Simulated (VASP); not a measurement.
# Ti2CO2 in VASP: single point with PBE+D3(BJ)

Aim: the single point of Ti2CO2 with PBE+D3(BJ).

Everything below comes from runs of VASP 6.6.1. Logs are shortened: lines on timing, memory, paths and dates and some standing lists are left out, and cuts for length are marked.

### Step 1. The cell of the first run

The cell holds a slab with vacuum, 5 atoms: a = 2.952 Å, b = 2.952 Å, c = 29.600 Å, α = 90.00°, β = 90.00°, γ = 120.00°.

### Step 2. Single point, PBE+D3(BJ)

INCAR reads:

```
SYSTEM = Ti2CO2
ALGO = Normal ; DIPOL = 0.5 0.5 0.337
EDIFF = 1E-6 ; ENCUT = 520
GGA = PE ; GGA_COMPAT = .False.
IDIPOL = 3 ; ISIF = 2
ISMEAR = 0 ; IVDW = 12
LASPH = .True. ; LCHARG = .True.
LDIPOL = .True. ; LELF = .True.
LREAL = .False. ; LVACPOTAV = .True.
LVHAR = .True. ; LWAVE = .False.
NBANDS = 28 ; NELM = 120
NELMDL = -8 ; PREC = Accurate
SIGMA = 0.04
```

KPOINTS reads:

```
k-points
0
Gamma
  12 12 1
  0 0 0
```

POSCAR reads:

```
Ti2CO2
1.0
    2.9520788706      0.0000000000      0.0000000000
   -1.4760394353      2.5565752959      0.0000000000
    0.0000000000      0.0000000000     29.6000000000
O Ti C
2 2 1
Direct
    0.6666666667      0.3333333333      0.2612233436
    0.3333333333      0.6666666667      0.4132700223
    0.3333333333      0.6666666667      0.2930973256
    0.6666666667      0.3333333333      0.3813853643
    0.0000000000      0.0000000000      0.3373070323
```

Potentials or basis: VASP PAW PBE potentials, release 64 (O, Ti_sv, C).

The run is started by

```sh
cat potpaw_PBE.64/O/POTCAR potpaw_PBE.64/Ti_sv/POTCAR potpaw_PBE.64/C/POTCAR > POTCAR
mpirun -np 1 vasp_std > vasp.out
```

OUTCAR:

```text
SYSTEM = Ti2CO2
   EDIFF = 1E-6
   ENCUT = 520
   GGA = PE
   ISIF = 2
   ISMEAR = 0
   IVDW = 12
   LASPH = .True.
   LREAL = .False.
   NELM = 120
   NELMDL = -8
   PREC = Accurate
 IVDW          = 12

 ion  position               nearest neighbor table
   1  0.667  0.333  0.261-   3 1.95   3 1.95   3 1.95
   2  0.333  0.667  0.413-   4 1.95   4 1.95   4 1.95
   3  0.333  0.667  0.293-   1 1.95   1 1.95   1 1.95   5 2.15   5 2.15   5 2.15
   4  0.667  0.333  0.381-   2 1.95   2 1.95   2 1.95   5 2.15   5 2.15   5 2.15
   5  0.000  0.000  0.337-   4 2.15   4 2.15   4 2.15   3 2.15   3 2.15   3 2.15

  LATTYP: Found a hexagonal cell.
 ALAT       =     2.9520788706
 C/A-ratio  =    10.0268323773

  Lattice vectors:

 A1 = (   2.9520788706,   0.0000000000,   0.0000000000)
 A2 = (  -1.4760394353,   2.5565752959,   0.0000000000)
 A3 = (   0.0000000000,   0.0000000000,  29.6000000000)

Analysis of symmetry for initial positions (statically):
=====================================================================
 Subroutine PRICEL returns:
 Original cell was already a primitive cell.

 Routine SETGRP: Setting up the symmetry group for a
 hexagonal supercell.

 Subroutine GETGRP returns: Found  6 space group operations
 (whereof  6 operations were pure point group operations)
 out of a pool of 24 trial point group operations.

The static configuration has the point symmetry C_3v.

Analysis of symmetry for dynamics (positions and initial velocities):
=====================================================================
 Subroutine PRICEL returns:
 Original cell was already a primitive cell.

 Routine SETGRP: Setting up the symmetry group for a
 hexagonal supercell.

 Subroutine GETGRP returns: Found  6 space group operations
 (whereof  6 operations were pure point group operations)
 out of a pool of 24 trial point group operations.

The dynamic configuration has the point symmetry C_3v.

 Subroutine INISYM returns: Found  6 space group operations
 (whereof  6 operations are pure point group operations),
 and found     1 'primitive' translations

----------------------------------------------------------------------------------------

                                     Primitive cell

  volume of cell :     223.3975

  direct lattice vectors                    reciprocal lattice vectors
     2.952078871  0.000000000  0.000000000     0.338744337  0.195574134  0.000000000
    -1.476039435  2.556575296  0.000000000     0.000000000  0.391148268  0.000000000
     0.000000000  0.000000000 29.600000000     0.000000000  0.000000000  0.033783784

  length of vectors
     2.952078871  2.952078871 29.600000000     0.391148268  0.391148268  0.033783784

  position of ions in fractional coordinates (direct lattice)
     0.666666667  0.333333333  0.261223344
     0.333333333  0.666666667  0.413270022
     0.333333333  0.666666667  0.293097326
     0.666666667  0.333333333  0.381385364
     0.000000000  0.000000000  0.337307032

  ion indices of the primitive-cell ions
   primitive index   ion index
                 1           1
                 2           2
                 3           3
                 4           4
                 5           5

----------------------------------------------------------------------------------------

 KPOINTS: k-points

Automatic generation of k-mesh.
 Grid dimensions read from file:
 generate k-points for:   12   12    1

 Generating k-lattice:

  Cartesian coordinates                     Fractional coordinates (reciprocal lattice)
     0.028228695  0.016297845  0.000000000     0.083333333  0.000000000  0.000000000
     0.000000000  0.032595689  0.000000000     0.000000000  0.083333333  0.000000000
     0.000000000  0.000000000  0.033783784     0.000000000  0.000000000  1.000000000

  Length of vectors
     0.032595689  0.032595689  0.033783784

  Shift w.r.t. Gamma in fractional coordinates (k-lattice)
     0.000000000  0.000000000  0.000000000

 Subroutine IBZKPT returns following result:
 ===========================================

 Found     19 irreducible k-points:

 Following reciprocal coordinates:
            Coordinates               Weight
  0.000000  0.000000  0.000000      1.000000
  0.083333  0.000000  0.000000      6.000000
  0.166667  0.000000  0.000000      6.000000
  0.250000  0.000000  0.000000      6.000000
  0.333333  0.000000  0.000000      6.000000
  0.416667  0.000000  0.000000      6.000000
[... 11 lines left out ...]
  0.333333  0.250000  0.000000     12.000000
  0.333333  0.333333  0.000000      2.000000
   k-points           NKPTS =     19   k-points in BZ     NKDIM =     19   number of bands    NBANDS=     28
   number of dos      NEDOS =    301   number of ions     NIONS =      5
   total plane-waves  NPLWV = 129024
   dimension x,y,z NGX =    24 NGY =   24 NGZ =  224
   dimension x,y,z NGXF=    48 NGYF=   48 NGZF=  448
   ions per type =               2   2   1
   NGX,Y,Z   is equivalent  to a cutoff of  13.52, 13.52, 12.58 a.u.
   NGXF,Y,Z  is equivalent  to a cutoff of  27.03, 27.03, 25.16 a.u.
 SYSTEM =  Ti2CO2
   PREC   = accura    normal or accurate (medium, high low for compatibility)
   ISTART =      0    job   : 0-new  1-cont  2-samecut
   ICHARG =      2    charge: 1-file 2-atom 10-const
   ISPIN  =      1    spin polarized calculation?
   LNONCOLLINEAR =      F non collinear calculations
   LSORBIT =      F    spin-orbit coupling
   LASPH  =      T    aspherical Exc in radial PAW
   ENCUT  =  520.0 eV  38.22 Ry    6.18 a.u.   5.49  5.49 55.04*2*pi/ulx,y,z
   NELM   =    120;   NELMIN=  2; NELMDL= -8     # of ELM steps
   EDIFF  = 0.1E-05   stopping-criterion for ELM
   LREAL  =      F    real-space projection
   EDIFFG = 0.1E-04   stopping-criterion for IOM
   NSW    =      0    number of steps for IOM
   IBRION =     -1    ionic relax: 0-MD 1-quasi-New 2-CG
   NFREE  =      0    steps in history (QN), initial steepest desc. (CG)
   ISIF   =      2    stress and relaxation
   ISYM   =      2    0-nonsym 1-usesym 2-fastsym
   POTIM  = 0.5000    time-step for ionic-motion
   TEBEG  =    0.0;   TEEND  =   0.0 temperature during run
   PSTRESS=    0.0 pullay stress
   NELECT =      40.0000    total number of electrons
   NUPDOWN=      -1.0000    fix difference up-down
   EMIN   =  10.00;   EMAX   =-10.00  energy-range for DOS
   EFERMI =   0.00;   METHOD = LEGACY
   ISMEAR =     0;   SIGMA  =   0.04  broadening in eV -4-tet -1-fermi 0-gaus
   EFERMI_NEDOS =   21; number of points for ismear=-14 and -15
   IALGO  =     38    algorithm
   IMIX   =      4    mixing-type and parameters
     AMIX     =   0.40;   BMIX     =  1.00
     AMIX_MAG =   1.60;   BMIX_MAG =  1.00
  volume/ion in A,a.u.               =      44.68       301.51
  Fermi-wavevector in a.u.,A,eV,Ry     =   0.922717  1.743683 11.584103  0.851408
  Thomas-Fermi vector in A             =   2.048275
   LORBIT       =      0    0 simple, 1 ext, 2 COOP (PROOUT), +10 PAW based schemes
   GGA     = PE    functional components
   LHFCALC =     F    Hartree Fock is set to
   AEXX    =    0.0000 exact exchange contribution
   IVDW    =    12    specifies the selected vdW correction
   LEPSILON=     F    determine dielectric tensor
   LRPA    =     F    only Hartree local field effects (RPA)
 non-spin polarized calculation
 Gauss-broadening in eV      SIGMA  =   0.04
  energy-cutoff  :      520.00
  volume of cell :      223.40
 maximum number of plane-waves:      6117
 NGX is ok and might be reduce to    24
   NGX = 11   NGY = 11   NGZ =111

 dipolmoment           0.000000      0.000000     -0.000864 electrons x Angstroem

 number of electron      39.9999996 magnetization

 dipolmoment           0.000000      0.000000      0.000566 electrons x Angstroem

 Free energy of the ion-electron system (eV)
  ---------------------------------------------------
  ext. energy  EPLUGINS =         0.00000000
  ---------------------------------------------------
  free energy    TOTEN  =       -44.91004645 eV

  energy without entropy =      -44.91000146  energy(sigma->0) =      -44.91002396

 E-fermi :  -2.7344     XC(G=0):  -3.0755

 val. band max:       -2.7997019476   @ k =   0.0000   0.0000   0.0000
 cond. band min:      -2.6648720038   @ k =   0.5000   0.0000   0.0000
 fundamental gap:      0.1348299438
 Fermi energy:        -2.7344383897

 k-point     1 :       0.0000    0.0000    0.0000
  band No.  band energies     occupation
      1     -60.4557      2.00000
      2     -60.4250      2.00000
      3     -36.8393      2.00000
      4     -36.6194      2.00000
      5     -36.4594      2.00000
      6     -36.4594      2.00000
[... 20 lines left out ...]
     27       0.7111      0.00000
     28       0.7111      0.00000

 k-point     2 :       0.0833    0.0000    0.0000
  band No.  band energies     occupation
      1     -60.4500      2.00000
      2     -60.4201      2.00000
      3     -36.8272      2.00000
      4     -36.6226      2.00000
      5     -36.4949      2.00000
      6     -36.4817      2.00000
[... 20 lines left out ...]
     27       0.6768      0.00000
     28       0.7527      0.00000

 k-point     3 :       0.1667    0.0000    0.0000
  band No.  band energies     occupation
      1     -60.4341      2.00000
      2     -60.4067      2.00000
      3     -36.7934      2.00000
      4     -36.6673      2.00000
      5     -36.6000      2.00000
      6     -36.5458      2.00000
[... 20 lines left out ...]
     27       0.8038      0.00000
     28       0.8251      0.00000

 k-point     4 :       0.2500    0.0000    0.0000
  band No.  band energies     occupation
      1     -60.4123      2.00000
      2     -60.3885      2.00000
      3     -36.7981      2.00000
      4     -36.7523      2.00000
      5     -36.7423      2.00000
      6     -36.5533      2.00000
[... 20 lines left out ...]
     27       0.8647      0.00000
     28       1.3957      0.00000

 k-point     5 :       0.3333    0.0000    0.0000
  band No.  band energies     occupation
      1     -60.3899      2.00000
      2     -60.3705      2.00000
      3     -36.9423      2.00000
      4     -36.8961      2.00000
      5     -36.6919      2.00000
      6     -36.5629      2.00000
[... 20 lines left out ...]
     27       0.8722      0.00000
     28       2.0509      0.00000

 k-point     6 :       0.4167    0.0000    0.0000
  band No.  band energies     occupation
      1     -60.3731      2.00000
      2     -60.3577      2.00000
      3     -37.0485      2.00000
      4     -37.0003      2.00000
      5     -36.6480      2.00000
      6     -36.5870      2.00000
[... 308 lines left out ...]
      5     -36.6959      2.00000
      6     -36.6486      2.00000
[... 20 lines left out ...]
     27       0.9592      0.00000
     28       2.1157      0.00000

 k-point    17 :       0.2500    0.2500    0.0000
  band No.  band energies     occupation
      1     -60.3668      2.00000
      2     -60.3532      2.00000
      3     -36.9586      2.00000
      4     -36.9496      2.00000
      5     -36.7103      2.00000
      6     -36.6739      2.00000
[... 20 lines left out ...]
     27       1.1063      0.00000
     28       2.1373      0.00000

 k-point    18 :       0.3333    0.2500    0.0000
  band No.  band energies     occupation
      1     -60.3580      2.00000
      2     -60.3472      2.00000
      3     -36.9729      2.00000
      4     -36.9496      2.00000
      5     -36.7752      2.00000
      6     -36.7248      2.00000
[... 20 lines left out ...]
     27       1.2330      0.00000
     28       2.0061      0.00000

 k-point    19 :       0.3333    0.3333    0.0000
  band No.  band energies     occupation
      1     -60.3547      2.00000
      2     -60.3451      2.00000
      3     -36.9293      2.00000
      4     -36.9203      2.00000
      5     -36.8445      2.00000
      6     -36.7778      2.00000
[... 20 lines left out ...]
     27       1.6301      0.00000
     28       1.6447      0.00000

------------------------ aborting loop because EDIFF is reached ----------------------------------------

 Edisp (eV)   -1.21710

 E8    (eV) :    -0.5300

  FORCE on cell =-STRESS in cart. coord.  units (eV):
  Direction    XX          YY          ZZ          XY          YZ          ZX
  --------------------------------------------------------------------------------------
  -------------------------------------------------------------------------------------
  Total       3.72666     3.72666     0.19008    -0.00000     0.00000    -0.00000
  in kB      26.72708    26.72708     1.36321    -0.00000     0.00000    -0.00000
  external pressure =       18.27 kB  Pullay stress =        0.00 kB

 VOLUME and BASIS-vectors are now :
 -----------------------------------------------------------------------------
  energy-cutoff  :      520.00
  volume of cell :      223.40
      direct lattice vectors                 reciprocal lattice vectors
     2.952078871  0.000000000  0.000000000     0.338744337  0.195574134  0.000000000
    -1.476039435  2.556575296  0.000000000     0.000000000  0.391148268  0.000000000
     0.000000000  0.000000000 29.600000000     0.000000000  0.000000000  0.033783784

 POSITION                                       TOTAL-FORCE (eV/Angst)
 -----------------------------------------------------------------------------------
      1.47604      0.85219      7.73221         0.000000     -0.000000     -0.044933
     -0.00000      1.70438     12.23279         0.000000      0.000000      0.048406
     -0.00000      1.70438      8.67568         0.000000     -0.000000      0.006786
      1.47604      0.85219     11.28901        -0.000000      0.000000      0.038196
      0.00000      0.00000      9.98429         0.000000     -0.000000     -0.048456
 -----------------------------------------------------------------------------------
    total drift:                               -0.000000     -0.000000      0.000511

  FREE ENERGIE OF THE ION-ELECTRON SYSTEM (eV)
  ---------------------------------------------------
  free  energy   TOTEN  =       -46.1271415223 eV

  energy  without entropy=      -46.1270965313  energy(sigma->0) =      -46.12711903

 vacuum level on the upper side and lower side of the slab         3.142         3.129
```

It took 6.4 min on 1 thread of Intel Xeon 8481C, shared host; peak memory 0.43 GiB.

Results:

| Item | Value |
| --- | --- |
| Free energy | -46.1271 eV |
| Largest force | 0.048 eV/Å |
| Band gap on the k mesh | 0.13 eV (least direct gap 0.70 eV) |
| Dispersion energy per atom | -0.243 eV |

Forces on the atoms (eV/Å):
```
O    0.000  0.000 -0.045
O    0.000  0.000  0.048
Ti   0.000  0.000  0.007
Ti   0.000  0.000  0.038
C    0.000  0.000 -0.048
```
